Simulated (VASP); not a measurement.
# ZrB2 (P6/mmm) in VASP: single point with r2SCAN

Aim: the single point of ZrB2 with r2SCAN.

Program: VASP 6.6.1. These are calculated values, not measurements. Logs are shortened: lines on timing, memory, paths and dates and some standing lists are left out, and cuts for length are marked.

### 1 The cell of the first run

The structure is hexagonal, space group P6/mmm (No. 191). The conventional cell has a = 3.167 Å, b = 3.167 Å, c = 3.552 Å, α = 90.00°, β = 90.00°, γ = 120.00°. Zr (site symmetry 6/mmm) has 12 B at 2.55 Å and 6 Zr at 3.17 Å within 3.4 Å. B (site symmetry -6m2) has 3 B at 1.83 Å within 2.4 Å.

### 2 Single point, r2SCAN

POSCAR reads:

```
ZrB2
1.0
    3.1672471806      0.0000000000      0.0000000000
   -1.5836235903      2.7429165184      0.0000000000
    0.0000000000      0.0000000000      3.5515587939
Zr B
1 2
Direct
    0.0000000000      0.0000000000      0.0000000000
    0.3333333333      0.6666666667      0.5000000000
    0.6666666667      0.3333333333      0.5000000000
```

INCAR.step1 reads:

```
SYSTEM = ZrB2
ALGO = Normal
EDIFF = 1E-4
ENCUT = 520
GGA = PE
ISMEAR = 0
LASPH = .True.
LCHARG = .False.
LREAL = .False.
LWAVE = .True.
NBANDS = 16
NELM = 80
PREC = Accurate
SIGMA = 0.1
```

INCAR.step2 reads:

```
SYSTEM = ZrB2
ALGO = Normal
EDIFF = 1E-6
ENCUT = 520
ISIF = 2
ISMEAR = 0
ISTART = 1
LASPH = .True.
LCHARG = .False.
LMIXTAU = .True.
LREAL = .False.
LWAVE = .False.
METAGGA = R2SCAN
NBANDS = 16
NELM = 80
PREC = Accurate
SIGMA = 0.1
```

KPOINTS reads:

```
k-points
0
Gamma
  18 18 12
  0 0 0
```

Potentials or basis: VASP PAW PBE potentials, release 64 (Zr_sv, B).

The run is started by

```
cat potpaw_PBE.64/Zr_sv/POTCAR potpaw_PBE.64/B/POTCAR > POTCAR
cp INCAR.step1 INCAR
mpirun -np 1 vasp_std > vasp.out
cp INCAR.step2 INCAR
mpirun -np 1 vasp_std > vasp.out
```

OUTCAR:

```text
SYSTEM = ZrB2
   EDIFF = 1E-6
   ENCUT = 520
   ISIF = 2
   ISMEAR = 0
   ISTART = 1
   LASPH = .True.
   LREAL = .False.
   METAGGA = R2SCAN
   NELM = 80
   PREC = Accurate

 ion  position               nearest neighbor table
   1  0.000  0.000  0.000-   2 2.55   3 2.55   2 2.55   3 2.55   2 2.55   2 2.55   3 2.55   3 2.55
                             3 2.55   3 2.55   2 2.55   2 2.55
   2  0.333  0.667  0.500-   3 1.83   3 1.83   3 1.83   1 2.55   1 2.55   1 2.55   1 2.55   1 2.55
                             1 2.55
   3  0.667  0.333  0.500-   2 1.83   2 1.83   2 1.83   1 2.55   1 2.55   1 2.55   1 2.55   1 2.55
                             1 2.55

  LATTYP: Found a hexagonal cell.
 ALAT       =     3.1672471806
 C/A-ratio  =     1.1213393181

  Lattice vectors:

 A1 = (   3.1672471806,   0.0000000000,   0.0000000000)
 A2 = (  -1.5836235903,   2.7429165184,   0.0000000000)
 A3 = (   0.0000000000,   0.0000000000,   3.5515587939)

Analysis of symmetry for initial positions (statically):
=====================================================================
 Subroutine PRICEL returns:
 Original cell was already a primitive cell.

 Routine SETGRP: Setting up the symmetry group for a
 hexagonal supercell.

 Subroutine GETGRP returns: Found 24 space group operations
 (whereof 24 operations were pure point group operations)
 out of a pool of 24 trial point group operations.

The static configuration has the point symmetry D_6h.

Analysis of symmetry for dynamics (positions and initial velocities):
=====================================================================
 Subroutine PRICEL returns:
 Original cell was already a primitive cell.

 Routine SETGRP: Setting up the symmetry group for a
 hexagonal supercell.

 Subroutine GETGRP returns: Found 24 space group operations
 (whereof 24 operations were pure point group operations)
 out of a pool of 24 trial point group operations.

The dynamic configuration has the point symmetry D_6h.

 Subroutine INISYM returns: Found 24 space group operations
 (whereof 24 operations are pure point group operations),
 and found     1 'primitive' translations

----------------------------------------------------------------------------------------

                                     Primitive cell

  volume of cell :      30.8541

[... 89 lines left out ...]
   NELM   =     80;   NELMIN=  2; NELMDL=  0     # of ELM steps
   EDIFF  = 0.1E-05   stopping-criterion for ELM
   LREAL  =      F    real-space projection
   EDIFFG = 0.1E-04   stopping-criterion for IOM
   NSW    =      0    number of steps for IOM
   IBRION =     -1    ionic relax: 0-MD 1-quasi-New 2-CG
   NFREE  =      0    steps in history (QN), initial steepest desc. (CG)
   ISIF   =      2    stress and relaxation
   ISYM   =      2    0-nonsym 1-usesym 2-fastsym
   POTIM  = 0.5000    time-step for ionic-motion
   TEBEG  =    0.0;   TEEND  =   0.0 temperature during run
   PSTRESS=    0.0 pullay stress
   NELECT =      18.0000    total number of electrons
   NUPDOWN=      -1.0000    fix difference up-down
   EMIN   =  10.00;   EMAX   =-10.00  energy-range for DOS
   EFERMI =   0.00;   METHOD = LEGACY
   ISMEAR =     0;   SIGMA  =   0.10  broadening in eV -4-tet -1-fermi 0-gaus
   EFERMI_NEDOS =   21; number of points for ismear=-14 and -15
   IALGO  =     38    algorithm
   IMIX   =      4    mixing-type and parameters
     AMIX     =   0.40;   BMIX     =  1.00
     AMIX_MAG =   1.60;   BMIX_MAG =  1.00
  volume/ion in A,a.u.               =      10.28        69.40
  Fermi-wavevector in a.u.,A,eV,Ry     =   1.367921  2.584997 25.459344  1.871209
  Thomas-Fermi vector in A             =   2.493931
   LORBIT       =      0    0 simple, 1 ext, 2 COOP (PROOUT), +10 PAW based schemes
   METAGGA = R2SCAN    functional components
   LHFCALC =     F    Hartree Fock is set to
   AEXX    =    0.0000 exact exchange contribution
   IVDW    =     0    specifies the selected vdW correction
   LEPSILON=     F    determine dielectric tensor
   LRPA    =     F    only Hartree local field effects (RPA)
 non-spin polarized calculation
 Gauss-broadening in eV      SIGMA  =   0.10
  energy-cutoff  :      520.00
  volume of cell :       30.85
 maximum number of plane-waves:       852
 NGX is ok and might be reduce to    24

 number of electron      18.0000000 magnetization

 Free energy of the ion-electron system (eV)
  ---------------------------------------------------
  ext. energy  EPLUGINS =         0.00000000
  ---------------------------------------------------
  free energy    TOTEN  =       -40.63805837 eV

  energy without entropy =      -40.63689903  energy(sigma->0) =      -40.63747870

 E-fermi :  10.6705     XC(G=0): -13.3551

 val. band max:       10.6049791497   @ k =   0.1111   0.0000   0.4167
 cond. band min:      10.6765147137   @ k =   0.0000   0.0000   0.2500
 fundamental gap:      0.0715355640
 Fermi energy:        10.6704714698

 k-point     1 :       0.0000    0.0000    0.0000
  band No.  band energies     occupation
      1     -39.8209      2.00000
      2     -17.3178      2.00000
      3     -16.7359      2.00000
      4     -16.7359      2.00000
      5      -3.0254      2.00000
      6       7.8696      2.00000
[... 433 lines left out ...]
      3     -17.1307      2.00000
      4     -17.0270      2.00000
      5       0.6018      2.00000
      6       2.1708      2.00000
[... 8 lines left out ...]
     15      19.7070      0.00000
     16      20.5254      0.00000

 [... further k-points ...]

------------------------ aborting loop because EDIFF is reached ----------------------------------------

  FORCE on cell =-STRESS in cart. coord.  units (eV):
  Direction    XX          YY          ZZ          XY          YZ          ZX
  --------------------------------------------------------------------------------------
  -------------------------------------------------------------------------------------
  Total        0.0182083      0.0182083      0.0130573      0.0000000     -0.0000000      0.0000000
  in kB        0.9455120      0.9455120      0.6780314      0.0000000     -0.0000000      0.0000000
  external PRESSURE =       0.8563518 kB  Pullay stress =       0.0000000 kB

 VOLUME and BASIS-vectors are now :
 -----------------------------------------------------------------------------
  energy-cutoff  :      520.00
  volume of cell :       30.85
      direct lattice vectors                 reciprocal lattice vectors
     3.167247181  0.000000000  0.000000000     0.315731594  0.182287721  0.000000000
    -1.583623590  2.742916518  0.000000000     0.000000000  0.364575441  0.000000000
     0.000000000  0.000000000  3.551558794     0.000000000  0.000000000  0.281566506

 POSITION                                       TOTAL-FORCE (eV/Angst)
 -----------------------------------------------------------------------------------
      0.00000      0.00000      0.00000         0.000000      0.000000      0.000000
     -0.00000      1.82861      1.77578         0.000000     -0.000000      0.000000
      1.58362      0.91431      1.77578        -0.000000      0.000000      0.000000
 -----------------------------------------------------------------------------------
    total drift:                               -0.000000      0.000000     -0.000000

  FREE ENERGIE OF THE ION-ELECTRON SYSTEM (eV)
  ---------------------------------------------------
  free  energy   TOTEN  =       -40.6380583733 eV

  energy  without entropy=      -40.6368990250  energy(sigma->0) =      -40.63747870
```

OSZICAR.step1:

```text
N       E                     dE             d eps       ncg     rms          rms(c)
DAV:   1     0.103226801854E+03    0.10323E+03   -0.96760E+03  8296   0.112E+03
DAV:   2    -0.235008548060E+02   -0.12673E+03   -0.12194E+03 10848   0.290E+02
DAV:   3    -0.276161998939E+02   -0.41153E+01   -0.40951E+01 12880   0.451E+01
DAV:   4    -0.276767364886E+02   -0.60537E-01   -0.60526E-01 10056   0.500E+00
DAV:   5    -0.276780317434E+02   -0.12953E-02   -0.12952E-02 12488   0.496E-01    0.213E+01
DAV:   6    -0.250219572512E+02    0.26561E+01   -0.59793E+00 10760   0.162E+01    0.854E+00
DAV:   7    -0.249801493226E+02    0.41808E-01   -0.59931E-01 11336   0.486E+00    0.318E+00
DAV:   8    -0.249831630849E+02   -0.30138E-02   -0.94081E-02 10056   0.244E+00    0.388E-01
DAV:   9    -0.249793865419E+02    0.37765E-02   -0.19774E-02 10296   0.103E+00    0.216E-01
DAV:  10    -0.249790402771E+02    0.34626E-03   -0.18458E-03  9704   0.391E-01    0.353E-02
DAV:  11    -0.249790483248E+02   -0.80478E-05   -0.59246E-05  6080   0.767E-02
   1 F= -.24979048E+02 E0= -.24978480E+02  d E =-.113761E-02
```

It took 2.1 min on 1 thread of Intel Xeon 6975P-C (Granite Rapids), shared host; peak memory 0.24 GiB.

What came out:

| Property | Result |
| --- | --- |
| Free energy | -40.6381 eV |
| Pressure | 0.1 GPa |
| Band gap on the k mesh | zero (bands 9 and 10 overlap by 1.45 eV) |

Caveat: the PAW data sets were made with another functional, which shifts forces and pressure a little.

The gap in the log of VASP goes by the Fermi energy; the results here count the filled bands.